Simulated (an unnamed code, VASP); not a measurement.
# Ti2AlN3 in VASP and in the unnamed code

```
Ti Al N
1.0
     3.28216    0.00000    0.00000
    -1.64108    2.84243    0.00000
     0.00000    0.00000    8.03961
Ti Al N
2 1 3
Direct
  0.33333 0.66667 0.16667
  0.66667 0.33333 0.83333
  0.00000 0.00000 0.50000
  0.66667 0.33333 0.33333
  0.33333 0.66667 0.66667
  0.00000 0.00000 0.00000
```

Alike in both runs: task relaxation of cell and atoms; functional PBE; k mesh 6 × 6 × 2; occupations gaussian, width 0.1 eV; collinear spin.

```csv
,VASP,unnamed code
version,VASP 6.6.1,unnamed code
potentials or method,"VASP PAW PBE potentials, release 64 (Ti_sv, Al, N), cutoff 600 eV","scalar-relativistic, plane waves, PAW"
valence electrons in the cell,42,42
```

The unnamed code gave:

| Quantity | Value |
| --- | --- |
| gap on the k mesh at the Fermi level, each at its own relaxed structure (eV) | none |
| net moment per atom (μB) | 0.00 |
| relaxed volume (Å³/atom) | 9.24 |
| relaxed length of the cell vector where the two differ most in proportion (Å) | 2.959 |

Problem. What did VASP give for the same quantities?

Solution. gap on the k mesh at the Fermi level, each at its own relaxed structure (eV): none; net moment per atom (μB): 0.00; relaxed volume (Å³/atom): 9.25; relaxed length of the cell vector where the two differ most in proportion (Å): 2.961.

A gap of «none» marks a metal or a gap that the smearing closes. The unnamed code's warnings: seeded moment not kept.

The k mesh is coarse, so the values compare programs but aren't converged. Noted on VASP's run: the volume moved by over 15 %.

Time and hardware:

- unnamed code: 29 s of wall time on 1 thread of an Intel Xeon at 2.7 GHz, started by `dft run input.yaml --threads 1 --pin off --max-ram 2560MiB --backend cpu --events-out ev --progress --plain --runs-dir out`.

Each run was timed once on a host shared with other jobs, which can slow it. The unnamed code's time covers its whole relaxation, of 8 steps. The unnamed code was a development build. These times show the scale of the cost.
